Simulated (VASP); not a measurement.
# Th2Te (Fm-3m) in VASP: further runs

Runs on Th2Te. Level: LDA. Tasks: single point.

Everything below comes from runs of VASP 6.6.1. Logs are shortened: lines on timing, memory, paths and dates and some standing lists are left out, and cuts for length are marked.

### 1 The cell of the first run

The structure is cubic, space group Fm-3m (No. 225). The conventional cell has a = 7.290 Å, b = 7.290 Å, c = 7.290 Å, α = 90.00°, β = 90.00°, γ = 90.00°. Th (site symmetry -43m) has 4 Te at 3.16 Å and 6 Th at 3.65 Å within 4.2 Å. Within 4.2 Å of Te (site symmetry m-3m) lie 8 Th at 3.16 Å.

### 2 Single point, LDA

INCAR

```
SYSTEM = Th2Te
ALGO = Normal
EDIFF = 1E-6
ENCUT = 520
GGA = CA
ISIF = 2
ISMEAR = 0
LASPH = .True.
LCHARG = .False.
LREAL = .False.
LWAVE = .False.
NBANDS = 22
NELM = 100
PREC = Accurate
SIGMA = 0.05
```

KPOINTS

```
k-points
0
Gamma
  8 8 8
  0 0 0
```

POSCAR

```
Th2Te
1.0
    0.0000000000      3.6450618728      3.6450618728
    3.6450618728      0.0000000000      3.6450618728
    3.6450618728      3.6450618728      0.0000000000
Th Te
2 1
Direct
    0.2500000000      0.2500000000      0.2500000000
    0.7500000000      0.7500000000      0.7500000000
    0.0000000000      0.0000000000      0.0000000000
```

Potentials or basis: VASP PAW LDA potentials, release 64 (Th, Te).

Run with:

```
$ cat potpaw_LDA.64/Th/POTCAR potpaw_LDA.64/Te/POTCAR > POTCAR
$ mpirun -np 1 vasp_std > vasp.out
```

OUTCAR:

```text
SYSTEM = Th2Te
   EDIFF = 1E-6
   ENCUT = 520
   GGA = CA
   ISIF = 2
   ISMEAR = 0
   LASPH = .True.
   LREAL = .False.
   NELM = 100
   PREC = Accurate

 ion  position               nearest neighbor table
   1  0.250  0.250  0.250-   3 3.16   3 3.16   3 3.16   3 3.16   2 3.65   2 3.65   2 3.65   2 3.65
                             2 3.65   2 3.65
   2  0.750  0.750  0.750-   3 3.16   3 3.16   3 3.16   3 3.16   1 3.65   1 3.65   1 3.65   1 3.65
                             1 3.65   1 3.65
   3  0.000  0.000  0.000-   1 3.16   2 3.16   2 3.16   2 3.16   2 3.16   1 3.16   1 3.16   1 3.16

  LATTYP: Found a face centered cubic cell.
 ALAT       =     7.2901237456

  Lattice vectors:

 A1 = (   0.0000000000,   3.6450618728,   3.6450618728)
 A2 = (   3.6450618728,   0.0000000000,   3.6450618728)
 A3 = (   3.6450618728,   3.6450618728,   0.0000000000)

Analysis of symmetry for initial positions (statically):
=====================================================================
 Subroutine PRICEL returns:
 Original cell was already a primitive cell.

 Routine SETGRP: Setting up the symmetry group for a
 face centered cubic supercell.

 Subroutine GETGRP returns: Found 48 space group operations
 (whereof 48 operations were pure point group operations)
 out of a pool of 48 trial point group operations.

The static configuration has the point symmetry O_h .

Analysis of symmetry for dynamics (positions and initial velocities):
=====================================================================
 Subroutine PRICEL returns:
 Original cell was already a primitive cell.

 Routine SETGRP: Setting up the symmetry group for a
 face centered cubic supercell.

 Subroutine GETGRP returns: Found 48 space group operations
 (whereof 48 operations were pure point group operations)
 out of a pool of 48 trial point group operations.

The dynamic configuration has the point symmetry O_h .

 Subroutine INISYM returns: Found 48 space group operations
 (whereof 48 operations are pure point group operations),
 and found     1 'primitive' translations

----------------------------------------------------------------------------------------

                                     Primitive cell

  volume of cell :      96.8601

  direct lattice vectors                    reciprocal lattice vectors
     0.000000000  3.645061873  3.645061873    -0.137171883  0.137171883  0.137171883
     3.645061873  0.000000000  3.645061873     0.137171883 -0.137171883  0.137171883
     3.645061873  3.645061873  0.000000000     0.137171883  0.137171883 -0.137171883

  length of vectors
     5.154895936  5.154895936  5.154895936     0.237588670  0.237588670  0.237588670

  position of ions in fractional coordinates (direct lattice)
     0.250000000  0.250000000  0.250000000
     0.750000000  0.750000000  0.750000000
     0.000000000  0.000000000  0.000000000

  ion indices of the primitive-cell ions
   primitive index   ion index
                 1           1
                 2           2
                 3           3

----------------------------------------------------------------------------------------

 KPOINTS: k-points

Automatic generation of k-mesh.
 Grid dimensions read from file:
 generate k-points for:    8    8    8

 Generating k-lattice:

  Cartesian coordinates                     Fractional coordinates (reciprocal lattice)
    -0.017146485  0.017146485  0.017146485     0.125000000  0.000000000  0.000000000
     0.017146485 -0.017146485  0.017146485     0.000000000  0.125000000  0.000000000
     0.017146485  0.017146485 -0.017146485     0.000000000  0.000000000  0.125000000

  Length of vectors
     0.029698584  0.029698584  0.029698584

  Shift w.r.t. Gamma in fractional coordinates (k-lattice)
     0.000000000  0.000000000  0.000000000

 Subroutine IBZKPT returns following result:
 ===========================================

 Found     29 irreducible k-points:

 Following reciprocal coordinates:
            Coordinates               Weight
  0.000000  0.000000  0.000000      1.000000
  0.125000  0.000000  0.000000      8.000000
  0.250000  0.000000  0.000000      8.000000
  0.375000  0.000000  0.000000      8.000000
  0.500000  0.000000  0.000000      4.000000
  0.125000  0.125000  0.000000      6.000000
[... 16 lines left out ...]
  0.500000  0.250000  0.125000     48.000000
 -0.375000  0.250000  0.125000     24.000000
 [... further k-points ...]
   k-points           NKPTS =     29   k-points in BZ     NKDIM =     29   number of bands    NBANDS=     22
   number of dos      NEDOS =    301   number of ions     NIONS =      3
   total plane-waves  NPLWV =  64000
   dimension x,y,z NGX =    40 NGY =   40 NGZ =   40
   dimension x,y,z NGXF=    80 NGYF=   80 NGZF=   80
   ions per type =               2   1
   NGX,Y,Z   is equivalent  to a cutoff of  12.90, 12.90, 12.90 a.u.
   NGXF,Y,Z  is equivalent  to a cutoff of  25.80, 25.80, 25.80 a.u.
 SYSTEM =  Th2Te
   PREC   = accura    normal or accurate (medium, high low for compatibility)
   ISTART =      0    job   : 0-new  1-cont  2-samecut
   ICHARG =      2    charge: 1-file 2-atom 10-const
   ISPIN  =      1    spin polarized calculation?
   LNONCOLLINEAR =      F non collinear calculations
   LSORBIT =      F    spin-orbit coupling
   LASPH  =      T    aspherical Exc in radial PAW
   ENCUT  =  520.0 eV  38.22 Ry    6.18 a.u.   9.58  9.58  9.58*2*pi/ulx,y,z
   NELM   =    100;   NELMIN=  2; NELMDL= -5     # of ELM steps
   EDIFF  = 0.1E-05   stopping-criterion for ELM
   LREAL  =      F    real-space projection
   EDIFFG = 0.1E-04   stopping-criterion for IOM
   NSW    =      0    number of steps for IOM
   IBRION =     -1    ionic relax: 0-MD 1-quasi-New 2-CG
   NFREE  =      0    steps in history (QN), initial steepest desc. (CG)
   ISIF   =      2    stress and relaxation
   ISYM   =      2    0-nonsym 1-usesym 2-fastsym
   POTIM  = 0.5000    time-step for ionic-motion
   TEBEG  =    0.0;   TEEND  =   0.0 temperature during run
   PSTRESS=    0.0 pullay stress
   NELECT =      30.0000    total number of electrons
   NUPDOWN=      -1.0000    fix difference up-down
   EMIN   =  10.00;   EMAX   =-10.00  energy-range for DOS
[... 5 lines left out ...]
     AMIX     =   0.40;   BMIX     =  1.00
     AMIX_MAG =   1.60;   BMIX_MAG =  1.00
  volume/ion in A,a.u.               =      32.29       217.88
  Fermi-wavevector in a.u.,A,eV,Ry     =   1.107644  2.093144 16.692662  1.226876
  Thomas-Fermi vector in A             =   2.244161
   LORBIT       =      0    0 simple, 1 ext, 2 COOP (PROOUT), +10 PAW based schemes
   GGA     = CA    functional components
   LHFCALC =     F    Hartree Fock is set to
   AEXX    =    0.0000 exact exchange contribution
   IVDW    =     0    specifies the selected vdW correction
   LEPSILON=     F    determine dielectric tensor
   LRPA    =     F    only Hartree local field effects (RPA)
 non-spin polarized calculation
 Gauss-broadening in eV      SIGMA  =   0.05
  energy-cutoff  :      520.00
  volume of cell :       96.86
 maximum number of plane-waves:      2646
 NGX is ok and might be reduce to    40
   NGX = 19   NGY = 19   NGZ = 19

 number of electron      30.0000001 magnetization

 Free energy of the ion-electron system (eV)
  ---------------------------------------------------
  ext. energy  EPLUGINS =         0.00000000
  ---------------------------------------------------
  free energy    TOTEN  =       -20.86361582 eV

  energy without entropy =      -20.86070630  energy(sigma->0) =      -20.86216106

 E-fermi :   7.5723     XC(G=0): -10.4683

 val. band max:        7.5655386692   @ k =  -0.3750   0.2500   0.1250
 cond. band min:       7.5919311771   @ k =  -0.3750   0.2500   0.0000
 fundamental gap:      0.0263925079
 Fermi energy:         7.5723484950

 k-point     1 :       0.0000    0.0000    0.0000
  band No.  band energies     occupation
      1     -32.2879      2.00000
      2     -32.1036      2.00000
      3     -10.6203      2.00000
      4     -10.6203      2.00000
      5     -10.6203      2.00000
      6      -9.8362      2.00000
[... 14 lines left out ...]
     21       9.0736      0.00000
     22       9.2275      0.00000

 k-point     2 :       0.1250    0.0000    0.0000
  band No.  band energies     occupation
      1     -32.2807      2.00000
      2     -32.1104      2.00000
      3     -10.6131      2.00000
      4     -10.5971      2.00000
      5     -10.5971      2.00000
      6      -9.9199      2.00000
[... 14 lines left out ...]
     21       9.1068      0.00000
     22       9.1892      0.00000

 k-point     3 :       0.2500    0.0000    0.0000
  band No.  band energies     occupation
      1     -32.2603      2.00000
      2     -32.1298      2.00000
      3     -10.5963      2.00000
      4     -10.5285      2.00000
      5     -10.5285      2.00000
      6     -10.1042      2.00000
[... 14 lines left out ...]
     21       9.0211      0.00000
     22       9.2158      0.00000

 k-point     4 :       0.3750    0.0000    0.0000
  band No.  band energies     occupation
      1     -32.2299      2.00000
      2     -32.1592      2.00000
      3     -10.5822      2.00000
      4     -10.4196      2.00000
      5     -10.4196      2.00000
      6     -10.2669      2.00000
[... 14 lines left out ...]
     21       8.6895      0.00000
     22       9.3135      0.00000

 k-point     5 :       0.5000    0.0000    0.0000
  band No.  band energies     occupation
      1     -32.1945      2.00000
      2     -32.1942      2.00000
      3     -10.5782      2.00000
      4     -10.3279      2.00000
      5     -10.3063      2.00000
      6     -10.3063      2.00000
[... 14 lines left out ...]
     21       9.1071      0.00000
     22       9.2890      0.00000

 k-point     6 :       0.1250    0.1250    0.0000
  band No.  band energies     occupation
      1     -32.2787      2.00000
      2     -32.1123      2.00000
      3     -10.6539      2.00000
      4     -10.6539      2.00000
      5     -10.4816      2.00000
      6     -10.0795      2.00000
[... 14 lines left out ...]
     21       9.0845      0.00000
     22       9.0867      0.00000

 k-point     7 :       0.2500    0.1250    0.0000
  band No.  band energies     occupation
      1     -32.2636      2.00000
      2     -32.1264      2.00000
      3     -10.6758      2.00000
      4     -10.6577      2.00000
      5     -10.3379      2.00000
      6     -10.3085      2.00000
[... 324 lines left out ...]
      6      -9.8787      2.00000
[... 14 lines left out ...]
     21       8.9897      0.00000
     22       9.0128      0.00000

 k-point    21 :       0.5000    0.5000    0.0000
  band No.  band energies     occupation
      1     -32.2241      2.00000
      2     -32.1623      2.00000
      3     -11.2044      2.00000
      4     -10.8384      2.00000
      5     -10.8384      2.00000
      6      -9.6864      2.00000
[... 14 lines left out ...]
     21       8.9099      0.00000
     22       8.9099      0.00000

 k-point    22 :       0.3750    0.2500    0.1250
  band No.  band energies     occupation
      1     -32.2471      2.00000
      2     -32.1420      2.00000
      3     -10.7944      2.00000
      4     -10.5888      2.00000
      5     -10.5423      2.00000
      6     -10.1537      2.00000
[... 14 lines left out ...]
     21       8.9716      0.00000
     22       9.1578      0.00000

 k-point    23 :       0.5000    0.2500    0.1250
  band No.  band energies     occupation
      1     -32.2225      2.00000
      2     -32.1656      2.00000
      3     -10.8963      2.00000
      4     -10.6878      2.00000
      5     -10.4673      2.00000
      6     -10.1379      2.00000
[... 14 lines left out ...]
     21       9.0020      0.00000
     22       9.0220      0.00000

 k-point    24 :      -0.3750    0.2500    0.1250
  band No.  band energies     occupation
      1     -32.1939      2.00000
      2     -32.1938      2.00000
      3     -10.9399      2.00000
      4     -10.7314      2.00000
      5     -10.3163      2.00000
      6     -10.3078      2.00000
[... 14 lines left out ...]
     21       8.9680      0.00000
     22       9.1550      0.00000

 [... further k-points ...]

------------------------ aborting loop because EDIFF is reached ----------------------------------------

  FORCE on cell =-STRESS in cart. coord.  units (eV):
  Direction    XX          YY          ZZ          XY          YZ          ZX
  --------------------------------------------------------------------------------------
  -------------------------------------------------------------------------------------
  Total        0.2123514      0.2123514      0.2123514      0.0000000     -0.0000000     -0.0000000
  in kB        3.5125379      3.5125379      3.5125379      0.0000000     -0.0000000     -0.0000000
  external PRESSURE =       3.5125379 kB  Pullay stress =       0.0000000 kB

 VOLUME and BASIS-vectors are now :
 -----------------------------------------------------------------------------
  energy-cutoff  :      520.00
  volume of cell :       96.86
      direct lattice vectors                 reciprocal lattice vectors
     0.000000000  3.645061873  3.645061873    -0.137171883  0.137171883  0.137171883
     3.645061873  0.000000000  3.645061873     0.137171883 -0.137171883  0.137171883
     3.645061873  3.645061873  0.000000000     0.137171883  0.137171883 -0.137171883

 POSITION                                       TOTAL-FORCE (eV/Angst)
 -----------------------------------------------------------------------------------
      1.82253      1.82253      1.82253        -0.000000     -0.000000     -0.000000
      5.46759      5.46759      5.46759         0.000000      0.000000      0.000000
      0.00000      0.00000      0.00000        -0.000000     -0.000000      0.000000
 -----------------------------------------------------------------------------------
    total drift:                                0.000000     -0.000000      0.000000

  FREE ENERGIE OF THE ION-ELECTRON SYSTEM (eV)
  ---------------------------------------------------
  free  energy   TOTEN  =       -20.8636158234 eV

  energy  without entropy=      -20.8607062988  energy(sigma->0) =      -20.86216106
```

Wall time 45 s (1 thread of AMD EPYC 9R45 (Zen 5), shared host); peak memory 0.21 GiB.

Results:

```
Free energy            : -20.8636 eV
Pressure               : 0.4 GPa
Band gap on the k mesh : zero (bands 15 and 16 overlap by 0.06 eV)
```

Levels at points of the mesh, in eV from the Fermi level:
```
           k point  band 12  band 13  band 14  band 15  band 16  band 17  band 18  band 19
(0.00, 0.00, 0.00)    -5.09    -1.85    -1.85    -1.66     1.48     1.48     1.48     1.50
(0.50, 0.00, 0.00)    -4.29    -0.47    -0.35    -0.35    -0.04     0.55     0.55     0.68
(0.50, 0.50, 0.00)    -3.51    -1.46    -1.28    -0.98     0.56     1.09     1.26     1.26
```

Caveat: spin-orbit coupling is left out, which moves the levels of the heavy elements.

### 3 Single point, LDA

This run uses another cell than the first one, of 32.42 Å³/atom.

INCAR

```
SYSTEM = Th2Te
  PREC = Accurate
  ENCUT = 520
  EDIFF = 1E-6
  ISMEAR = 0
  SIGMA = 0.05
  LREAL = .False.
  LASPH = .True.
  NELM = 100
  ALGO = Normal
  ISIF = 2
  LWAVE = .False.
  LCHARG = .False.
  GGA = CA
  NBANDS = 22
```

KPOINTS

```
regular mesh
0
Gamma
  8 8 8
  0 0 0
```

POSCAR

```
Th2Te
1.0
    0.0000000000      3.6499154895      3.6499154895
    3.6499154895      0.0000000000      3.6499154895
    3.6499154895      3.6499154895      0.0000000000
Th Te
2 1
Direct
    0.2500000000      0.2500000000      0.2500000000
    0.7500000000      0.7500000000      0.7500000000
    0.0000000000      0.0000000000      0.0000000000
```

Potentials or basis: VASP PAW LDA potentials, release 64 (Th, Te).

Run with:

```
$ cat potpaw_LDA.64/Th/POTCAR potpaw_LDA.64/Te/POTCAR > POTCAR
$ mpirun -np 1 vasp_std > vasp.out
```

OUTCAR:

```text
SYSTEM = Th2Te
   PREC = Accurate
   ENCUT = 520
   EDIFF = 1E-6
   ISMEAR = 0
   LREAL = .False.
   LASPH = .True.
   NELM = 100
   ISIF = 2
   GGA = CA

 ion  position               nearest neighbor table
   1  0.250  0.250  0.250-   3 3.16   3 3.16   3 3.16   3 3.16   2 3.65   2 3.65   2 3.65   2 3.65
                             2 3.65   2 3.65
   2  0.750  0.750  0.750-   3 3.16   3 3.16   3 3.16   3 3.16   1 3.65   1 3.65   1 3.65   1 3.65
                             1 3.65   1 3.65
   3  0.000  0.000  0.000-   1 3.16   2 3.16   2 3.16   2 3.16   2 3.16   1 3.16   1 3.16   1 3.16

  LATTYP: Found a face centered cubic cell.
[... 798 lines left out ...]
  --------------------------------------------------------------------------------------
  -------------------------------------------------------------------------------------
  Total        0.0229129      0.0229129      0.0229129      0.0000000      0.0000000      0.0000000
  in kB        0.3774955      0.3774955      0.3774955      0.0000000      0.0000000      0.0000000
  external PRESSURE =       0.3774955 kB  Pullay stress =       0.0000000 kB

 VOLUME and BASIS-vectors are now :
 -----------------------------------------------------------------------------
  energy-cutoff  :      520.00
  volume of cell :       97.25
      direct lattice vectors                 reciprocal lattice vectors
     0.000000000  3.649915490  3.649915490    -0.136989473  0.136989473  0.136989473
     3.649915490  0.000000000  3.649915490     0.136989473 -0.136989473  0.136989473
     3.649915490  3.649915490  0.000000000     0.136989473  0.136989473 -0.136989473

 POSITION                                       TOTAL-FORCE (eV/Angst)
 -----------------------------------------------------------------------------------
      1.82496      1.82496      1.82496        -0.000000     -0.000000      0.000000
      5.47487      5.47487      5.47487         0.000000      0.000000     -0.000000
      0.00000      0.00000      0.00000         0.000000     -0.000000      0.000000
 -----------------------------------------------------------------------------------
    total drift:                                0.000000     -0.000000      0.000000

  FREE ENERGIE OF THE ION-ELECTRON SYSTEM (eV)
  ---------------------------------------------------
  free  energy   TOTEN  =       -20.8640412965 eV

  energy  without entropy=      -20.8611810636  energy(sigma->0) =      -20.86261118
```

It took 45 s on 1 thread of AMD EPYC 9R45 (Zen 5), shared host; peak memory 0.21 GiB.

Results:

```
Free energy            : -20.8640 eV
Pressure               : 0.0 GPa
Band gap on the k mesh : zero (bands 15 and 16 overlap by 0.07 eV)
```

Caveat: spin-orbit coupling is left out, which moves the levels of the heavy elements.

The gap in the log of VASP goes by the Fermi energy; the results here count the filled bands.